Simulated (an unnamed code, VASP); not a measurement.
## Two plane-wave programs on SnGe2

```
Sn Ge
1.0
     0.00000    0.00000    8.12083
    -5.86908    0.00000    0.00000
     0.00000   -5.86908    0.00000
Sn Ge
4 8
Direct
  0.75000 0.00000 0.00000
  0.25000 0.50000 0.50000
  0.25000 0.00000 0.00000
  0.75000 0.50000 0.50000
  0.50000 0.83972 0.33972
  0.00000 0.33972 0.83972
  0.50000 0.33972 0.16028
  0.00000 0.83972 0.66028
  0.00000 0.16028 0.33972
  0.50000 0.66028 0.83972
  0.00000 0.66028 0.16028
  0.50000 0.16028 0.66028
```

Alike in both runs: functional PBE; k mesh 6 × 6 × 6; occupations gaussian, width 0.1 eV; no spin polarisation.

The unnamed code relaxed the structure, and its values are those at the end. VASP's run is a single point on that final structure, the one shown.

```csv
,VASP,unnamed code
version,VASP 6.6.1,unnamed code
potentials or method,"VASP PAW PBE potentials, release 64 (Sn_d, Ge_d), cutoff 520 eV","scalar-relativistic, plane waves, PAW"
valence electrons in the cell,168,168
```

VASP gave:

| Quantity | Value |
| --- | --- |
| gap on the k mesh at the Fermi level (eV) | none |
| pressure (GPa) | -0.1 |
| rms of the force components (eV/Å) | 0.005 |

Question: Estimate the unnamed code's values.

Answer: gap on the k mesh at the Fermi level (eV): none; pressure (GPa): 0.0; rms of the force components (eV/Å): 0.005.

A gap of «none» marks a metal or a gap that the smearing closes.

Cost of the runs:

- unnamed code: 125 s of wall time on 2 threads of an Arm Neoverse V1, started by `dft run input.yaml --threads 2 --pin off --max-ram 5120MiB --backend cpu --events-out ev --progress --plain --runs-dir out`.

Each time is that of a single run on a shared host, so it is rough. The unnamed code's time covers its whole relaxation, of 3 steps. The unnamed code was a development build.
